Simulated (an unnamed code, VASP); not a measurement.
# One calculation of YAu, two programs

```
CELL_PARAMETERS angstrom
3.51440 0.00000 0.00000
0.00000 3.51440 0.00000
0.00000 0.00000 3.51440
ATOMIC_POSITIONS crystal
Y 0.50000 0.50000 0.50000
Au 0.00000 0.00000 0.00000
```

Alike in both runs: functional LDA; k mesh 12 × 12 × 12; occupations gaussian, width 0.1 eV; no spin polarisation.

The unnamed code relaxed the structure, and its values are those at the end. VASP's run is a single point on that final structure, the one shown.

```csv
,VASP,unnamed code
version,VASP 6.6.1,unnamed code
potentials or method,"VASP PAW LDA potentials, release 64 (Y_sv, Au)","scalar-relativistic, plane waves, PAW"
plane-wave cutoff (eV),520,420
valence electrons in the cell,22,30
```

The unnamed code gave:

| Property | Result |
| --- | --- |
| gap on the k mesh at the Fermi level (eV) | none |
| pressure (GPa) | 0.0 |

Which values does VASP return?

gap on the k mesh at the Fermi level (eV): none; pressure (GPa): 0.1.

LDA's correlation is that of Perdew and Zunger in VASP and of Perdew and Wang (1992) in the unnamed code. A gap of «none» marks a metal or a gap that the smearing closes. VASP's potentials hold 22 valence electrons a cell and the unnamed code's 30, so a difference there can come from the potentials and not from the codes.

Neither program's run includes spin-orbit coupling.

How long it took:

|  | unnamed code | VASP |
| --- | --- | --- |
| wall time | 19 s | not given |
| run on | 1 thread | 1 core |
| processor | Arm Neoverse V1 | Intel Xeon Platinum 8488C (Sapphire Rapids) |
| launch command | `dft run input.yaml --threads 1 --pin off --max-ram 3072MiB --backend cpu --events-out ev --progress --plain --runs-dir out` | `mpirun -np 1 vasp_std > vasp.out` |

Each time is that of a single run on a host shared with other jobs, which can slow it. The unnamed code's time covers its whole relaxation, of 5 steps. The unnamed code was a development build.
